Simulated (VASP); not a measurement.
# Ga4AsP3 (Pmm2) in VASP: single point with r2SCAN

Aim: the single point of Ga4AsP3 with r2SCAN.

Everything below comes from runs of VASP 6.6.1. Logs are shortened: lines on timing, memory, paths and dates and some standing lists are left out, and cuts for length are marked.

### Step 1. The cell of the first run

The structure is orthorhombic, space group Pmm2 (No. 25). The conventional cell has a = 3.894 Å, b = 7.785 Å, c = 5.500 Å, α = 90.00°, β = 90.00°, γ = 90.00°. Within 3.1 Å of P (site symmetry m) lie 4 Ga at 2.37 Å. Within 3.1 Å of P (site symmetry mm2) lie 4 Ga at 2.36 to 2.37 Å. Ga (site symmetry m) has 3 P at 2.36 to 2.37 Å and 1 As at 2.44 Å within 3.1 Å. Ga (site symmetry mm2) has 4 P at 2.37 Å within 3.1 Å. Within 3.1 Å of Ga (site symmetry mm2) lie 2 P at 2.37 Å and 2 As at 2.42 Å. Within 3.2 Å of As (site symmetry mm2) lie 4 Ga at 2.42 to 2.44 Å.

### Step 2. Single point, r2SCAN

Input file POSCAR:

```
Ga4AsP3
1.0
    3.8936249088      0.0000000000      0.0000000000
    0.0000000000      7.7851408787      0.0000000000
    0.0000000000      0.0000000000      5.5003000602
P Ga As
3 4 1
Direct
    0.0000000000      0.2463174227      0.0000010669
    0.5000000000      0.0000000000      0.4999097428
    0.0000000000      0.7536825773      0.0000010669
    0.5000000000      0.2433831818      0.7542795047
    0.0000000000      0.0000000000      0.2539211835
    0.5000000000      0.7566168182      0.7542795047
    0.0000000000      0.5000000000      0.2374156393
    0.5000000000      0.5000000000      0.5001922911
```

Input file INCAR.step1:

```
SYSTEM = Ga4AsP3
ALGO = Normal ; EDIFF = 1E-4
ENCUT = 520 ; GGA = PE
ISMEAR = -1 ; LASPH = .True.
LCHARG = .False. ; LREAL = .False.
LWAVE = .True. ; NBANDS = 46
NELM = 100 ; PREC = Accurate
SIGMA = 0.02
```

Input file INCAR.step2:

```
SYSTEM = Ga4AsP3
ALGO = Normal ; EDIFF = 1E-7
ENCUT = 520 ; ISIF = 2
ISMEAR = -1 ; ISTART = 1
LASPH = .True. ; LCHARG = .False.
LMIXTAU = .True. ; LREAL = .False.
LWAVE = .False. ; METAGGA = R2SCAN
NBANDS = 46 ; NELM = 100
PREC = Accurate ; SIGMA = 0.02
```

Input file KPOINTS:

```
k-points
0
Gamma
  6 4 4
  0 0 0
```

Potentials or basis: VASP PAW PBE potentials, release 64 (P, Ga_d, As).

Launch:

```bash
cat potpaw_PBE.64/P/POTCAR potpaw_PBE.64/Ga_d/POTCAR potpaw_PBE.64/As/POTCAR > POTCAR
cp INCAR.step1 INCAR
mpirun -np 1 vasp_std > vasp.out
cp INCAR.step2 INCAR
mpirun -np 1 vasp_std > vasp.out
```

OUTCAR:

```text
SYSTEM = Ga4AsP3
   EDIFF = 1E-7
   ENCUT = 520
   ISIF = 2
   ISMEAR = -1
   ISTART = 1
   LASPH = .True.
   LREAL = .False.
   METAGGA = R2SCAN
   NELM = 100
   PREC = Accurate

 ion  position               nearest neighbor table
   1  0.000  0.246  0.000-   7 2.37   4 2.37   4 2.37   5 2.37
   2  0.500  0.000  0.500-   4 2.36   6 2.36   5 2.37   5 2.37
   3  0.000  0.754  0.000-   7 2.37   6 2.37   6 2.37   5 2.37
   4  0.500  0.243  0.754-   2 2.36   1 2.37   1 2.37   8 2.44
   5  0.000  0.000  0.254-   2 2.37   2 2.37   3 2.37   1 2.37
   6  0.500  0.757  0.754-   2 2.36   3 2.37   3 2.37   8 2.44
   7  0.000  0.500  0.237-   1 2.37   3 2.37   8 2.42   8 2.42
   8  0.500  0.500  0.500-   7 2.42   7 2.42   4 2.44   6 2.44

  LATTYP: Found a simple orthorhombic cell.
 ALAT       =     3.8936249088
 B/A-ratio  =     1.4126425090
 C/A-ratio  =     1.9994583611

  Lattice vectors:

 A1 = (  -3.8936249088,   0.0000000000,   0.0000000000)
 A2 = (   0.0000000000,   0.0000000000,   5.5003000602)
 A3 = (   0.0000000000,   7.7851408787,   0.0000000000)

Analysis of symmetry for initial positions (statically):
=====================================================================
 Subroutine PRICEL returns:
 Original cell was already a primitive cell.

 Routine SETGRP: Setting up the symmetry group for a
 simple orthorhombic supercell.

 Subroutine GETGRP returns: Found  4 space group operations
 (whereof  4 operations were pure point group operations)
 out of a pool of  8 trial point group operations.

The static configuration has the point symmetry C_2v.

Analysis of symmetry for dynamics (positions and initial velocities):
=====================================================================
 Subroutine PRICEL returns:
 Original cell was already a primitive cell.

 Routine SETGRP: Setting up the symmetry group for a
 simple orthorhombic supercell.

 Subroutine GETGRP returns: Found  4 space group operations
 (whereof  4 operations were pure point group operations)
 out of a pool of  8 trial point group operations.

The dynamic configuration has the point symmetry C_2v.

 Subroutine INISYM returns: Found  4 space group operations
 (whereof  4 operations are pure point group operations),
 and found     1 'primitive' translations

----------------------------------------------------------------------------------------

                                     Primitive cell

  volume of cell :     166.7274

  direct lattice vectors                    reciprocal lattice vectors
     3.893624909  0.000000000  0.000000000     0.256830081  0.000000000  0.000000000
     0.000000000  7.785140879  0.000000000     0.000000000  0.128449827  0.000000000
     0.000000000  0.000000000  5.500300060     0.000000000  0.000000000  0.181808263

  length of vectors
     3.893624909  7.785140879  5.500300060     0.256830081  0.128449827  0.181808263

  position of ions in fractional coordinates (direct lattice)
     0.000000000  0.246317423  0.000001067
     0.500000000  0.000000000  0.499909743
     0.000000000  0.753682577  0.000001067
     0.500000000  0.243383182  0.754279505
     0.000000000  0.000000000  0.253921183
     0.500000000  0.756616818  0.754279505
     0.000000000  0.500000000  0.237415639
     0.500000000  0.500000000  0.500192291

  ion indices of the primitive-cell ions
   primitive index   ion index
                 1           1
                 2           2
                 3           3
                 4           4
                 5           5
                 6           6
                 7           7
                 8           8

----------------------------------------------------------------------------------------

 KPOINTS: k-points

Automatic generation of k-mesh.
 Grid dimensions read from file:
 generate k-points for:    6    4    4

 Generating k-lattice:

  Cartesian coordinates                     Fractional coordinates (reciprocal lattice)
     0.042805013  0.000000000  0.000000000     0.166666667  0.000000000  0.000000000
     0.000000000  0.032112457  0.000000000     0.000000000  0.250000000  0.000000000
     0.000000000  0.000000000  0.045452066     0.000000000  0.000000000  0.250000000

  Length of vectors
     0.042805013  0.032112457  0.045452066

  Shift w.r.t. Gamma in fractional coordinates (k-lattice)
     0.000000000  0.000000000  0.000000000

 Subroutine IBZKPT returns following result:
 ===========================================

 Found     36 irreducible k-points:

 Following reciprocal coordinates:
            Coordinates               Weight
  0.000000  0.000000  0.000000      1.000000
  0.166667  0.000000  0.000000      2.000000
  0.333333  0.000000  0.000000      2.000000
  0.500000  0.000000  0.000000      1.000000
  0.000000  0.250000  0.000000      2.000000
  0.166667  0.250000  0.000000      4.000000
[... 16 lines left out ...]
  0.333333  0.500000  0.250000      4.000000
  0.500000  0.500000  0.250000      2.000000
 [... further k-points ...]
   k-points           NKPTS =     36   k-points in BZ     NKDIM =     36   number of bands    NBANDS=     46
   number of dos      NEDOS =    301   number of ions     NIONS =      8
   total plane-waves  NPLWV =  75600
   dimension x,y,z NGX =    30 NGY =   60 NGZ =   42
   dimension x,y,z NGXF=    60 NGYF=  120 NGZF=   84
   ions per type =               3   4   1
   NGX,Y,Z   is equivalent  to a cutoff of  12.81, 12.81, 12.69 a.u.
   NGXF,Y,Z  is equivalent  to a cutoff of  25.62, 25.63, 25.39 a.u.
 SYSTEM =  Ga4AsP3
   PREC   = accura    normal or accurate (medium, high low for compatibility)
   ISTART =      1    job   : 0-new  1-cont  2-samecut
   ICHARG =      0    charge: 1-file 2-atom 10-const
   ISPIN  =      1    spin polarized calculation?
   LNONCOLLINEAR =      F non collinear calculations
   LSORBIT =      F    spin-orbit coupling
   LASPH  =      T    aspherical Exc in radial PAW
   ENCUT  =  520.0 eV  38.22 Ry    6.18 a.u.   7.24 14.48 10.23*2*pi/ulx,y,z
   NELM   =    100;   NELMIN=  2; NELMDL=  0     # of ELM steps
   EDIFF  = 0.1E-06   stopping-criterion for ELM
   LREAL  =      F    real-space projection
   EDIFFG = 0.1E-05   stopping-criterion for IOM
   NSW    =      0    number of steps for IOM
   IBRION =     -1    ionic relax: 0-MD 1-quasi-New 2-CG
   NFREE  =      0    steps in history (QN), initial steepest desc. (CG)
   ISIF   =      2    stress and relaxation
   ISYM   =      2    0-nonsym 1-usesym 2-fastsym
   POTIM  = 0.5000    time-step for ionic-motion
   TEBEG  =    0.0;   TEEND  =   0.0 temperature during run
   PSTRESS=    0.0 pullay stress
   NELECT =      72.0000    total number of electrons
   NUPDOWN=      -1.0000    fix difference up-down
   EMIN   =  10.00;   EMAX   =-10.00  energy-range for DOS
   EFERMI =   0.00;   METHOD = LEGACY
   ISMEAR =    -1;   SIGMA  =   0.02  broadening in eV -4-tet -1-fermi 0-gaus
   EFERMI_NEDOS =   21; number of points for ismear=-14 and -15
   IALGO  =     38    algorithm
   IMIX   =      4    mixing-type and parameters
     AMIX     =   0.40;   BMIX     =  1.00
     AMIX_MAG =   1.60;   BMIX_MAG =  1.00
  volume/ion in A,a.u.               =      20.84       140.64
  Fermi-wavevector in a.u.,A,eV,Ry     =   1.237419  2.338382 20.833309  1.531205
  Thomas-Fermi vector in A             =   2.371987
   LORBIT       =      0    0 simple, 1 ext, 2 COOP (PROOUT), +10 PAW based schemes
   METAGGA = R2SCAN    functional components
   LHFCALC =     F    Hartree Fock is set to
   AEXX    =    0.0000 exact exchange contribution
   IVDW    =     0    specifies the selected vdW correction
   LEPSILON=     F    determine dielectric tensor
   LRPA    =     F    only Hartree local field effects (RPA)
 non-spin polarized calculation
  energy-cutoff  :      520.00
  volume of cell :      166.73
 maximum number of plane-waves:      4514
 NGX is ok and might be reduce to    30
   NGX = 15   NGY = 29   NGZ = 21

 number of electron      71.9999980 magnetization

 Free energy of the ion-electron system (eV)
  ---------------------------------------------------
  ext. energy  EPLUGINS =         0.00000000
  ---------------------------------------------------
  free energy    TOTEN  =       -91.40014223 eV

  energy without entropy =      -91.40014223  energy(sigma->0) =      -91.40014223

 E-fermi :   4.6895     XC(G=0): -10.4684

 val. band max:        4.2913527877   @ k =   0.0000   0.0000   0.0000
 cond. band min:       5.9760272679   @ k =   0.5000   0.0000   0.0000
 fundamental gap:      1.6846744802
 Fermi energy:         4.6894958856

 k-point     1 :       0.0000    0.0000    0.0000
  band No.  band energies     occupation
      1     -10.9466      2.00000
      2     -10.9042      2.00000
      3     -10.8985      2.00000
      4     -10.8287      2.00000
      5     -10.8203      2.00000
      6     -10.8158      2.00000
[... 38 lines left out ...]
     45      10.3485      0.00000
     46      10.3649      0.00000

 k-point     2 :       0.1667    0.0000    0.0000
  band No.  band energies     occupation
      1     -10.9413      2.00000
      2     -10.9133      2.00000
      3     -10.9086      2.00000
      4     -10.8393      2.00000
      5     -10.8133      2.00000
      6     -10.8108      2.00000
[... 38 lines left out ...]
     45       8.9583      0.00000
     46       9.3905      0.00000

 k-point     3 :       0.3333    0.0000    0.0000
  band No.  band energies     occupation
      1     -10.9448      2.00000
      2     -10.9317      2.00000
      3     -10.9126      2.00000
      4     -10.8695      2.00000
      5     -10.7999      2.00000
      6     -10.7995      2.00000
[... 38 lines left out ...]
     45      10.3913      0.00000
     46      10.6611      0.00000

 k-point     4 :       0.5000    0.0000    0.0000
  band No.  band energies     occupation
      1     -10.9530      2.00000
      2     -10.9408      2.00000
      3     -10.8990      2.00000
      4     -10.8948      2.00000
      5     -10.7923      2.00000
      6     -10.7886      2.00000
[... 920 lines left out ...]
     45       9.9676      0.00000
     46      10.0599      0.00000

 k-point    23 :       0.3333    0.5000    0.2500
  band No.  band energies     occupation
      1     -10.9346      2.00000
      2     -10.9207      2.00000
      3     -10.8982      2.00000
      4     -10.8915      2.00000
      5     -10.8000      2.00000
      6     -10.7901      2.00000
[... 38 lines left out ...]
     45      10.2354      0.00000
     46      10.2783      0.00000

 k-point    24 :       0.5000    0.5000    0.2500
  band No.  band energies     occupation
      1     -10.9404      2.00000
      2     -10.9252      2.00000
      3     -10.9072      2.00000
      4     -10.9003      2.00000
      5     -10.7937      2.00000
      6     -10.7880      2.00000
[... 38 lines left out ...]
     45      11.0768      0.00000
     46      11.1080      0.00000

 [... further k-points ...]
[... 5 lines left out ...]
  --------------------------------------------------------------------------------------
  -------------------------------------------------------------------------------------
  Total        0.0198514      0.0119240     -0.0081680      0.0000000      0.0000000      0.0000000
  in kB        0.1907633      0.1145848     -0.0784910      0.0000000      0.0000000      0.0000000
  external PRESSURE =       0.0756190 kB  Pullay stress =       0.0000000 kB

 VOLUME and BASIS-vectors are now :
 -----------------------------------------------------------------------------
  energy-cutoff  :      520.00
  volume of cell :      166.73
      direct lattice vectors                 reciprocal lattice vectors
     3.893624909  0.000000000  0.000000000     0.256830081  0.000000000  0.000000000
     0.000000000  7.785140879  0.000000000     0.000000000  0.128449827  0.000000000
     0.000000000  0.000000000  5.500300060     0.000000000  0.000000000  0.181808263

 POSITION                                       TOTAL-FORCE (eV/Angst)
 -----------------------------------------------------------------------------------
      0.00000      1.91762      0.00001         0.000000     -0.001555      0.002319
      1.94681      0.00000      2.74965        -0.000000     -0.000000      0.003662
      0.00000      5.86753      0.00001         0.000000      0.001555      0.002319
      1.94681      1.89477      4.14876        -0.000000     -0.020963     -0.000319
      0.00000      0.00000      1.39664        -0.000000     -0.000000     -0.002934
      1.94681      5.89037      4.14876        -0.000000      0.020963     -0.000319
      0.00000      3.89257      1.30586        -0.000000     -0.000000     -0.006061
      1.94681      3.89257      2.75121        -0.000000     -0.000000      0.001332
 -----------------------------------------------------------------------------------
    total drift:                                0.000000      0.000000     -0.016971

  FREE ENERGIE OF THE ION-ELECTRON SYSTEM (eV)
  ---------------------------------------------------
  free  energy   TOTEN  =       -91.4001422265 eV

  energy  without entropy=      -91.4001422265  energy(sigma->0) =      -91.40014223
```

It took 12 min on 1 thread of Intel Xeon Platinum 8488C (Sapphire Rapids), shared host; peak memory 0.43 GiB.

Results:

| Quantity | Value |
| --- | --- |
| Free energy | -91.4001 eV |
| Pressure | 0.0 GPa |
| Largest force | 0.021 eV/Å |
| Band gap on the k mesh | 1.68 eV (least direct gap 1.78 eV) |

Forces in eV/Å, atoms in the order of the input:
```
P    0.000 -0.002  0.002
P    0.000  0.000  0.004
P    0.000  0.002  0.002
Ga   0.000 -0.021  0.000
Ga   0.000  0.000 -0.003
Ga   0.000  0.021  0.000
Ga   0.000  0.000 -0.006
As   0.000  0.000  0.001
```

Levels at points of the mesh, in eV from the valence-band top:
```csv
k point,band 32,band 33,band 34,band 35,band 36,band 37,band 38,band 39,band 40,band 41
"(0.00, 0.00, 0.00)",-1.46,-1.19,-0.06,-0.05,0.00,1.78,1.95,1.98,3.23,3.48
"(0.50, 0.00, 0.00)",-2.85,-2.82,-2.75,-1.45,-1.15,1.68,1.95,2.02,2.02,3.22
"(0.00, 0.50, 0.00)",-2.29,-1.48,-1.38,-0.51,-0.13,2.21,2.48,3.12,3.27,4.50
"(0.50, 0.50, 0.00)",-3.11,-2.76,-2.64,-2.58,-2.47,2.96,2.98,3.06,3.08,3.57
"(0.00, 0.00, 0.50)",-1.70,-1.38,-1.20,-1.20,-0.94,1.76,1.81,2.25,2.49,3.88
"(0.50, 0.00, 0.50)",-3.55,-1.38,-1.23,-1.21,-1.06,1.80,1.81,4.81,4.87,4.89
"(0.00, 0.50, 0.50)",-1.71,-1.69,-1.66,-1.66,-1.09,2.80,2.83,2.84,3.10,4.57
"(0.50, 0.50, 0.50)",-3.16,-2.15,-2.09,-2.01,-1.95,3.58,3.59,3.74,3.75,4.43
```

Caveat: the PAW data sets were made with another functional, which shifts forces and pressure a little. A k mesh can miss the band edges.
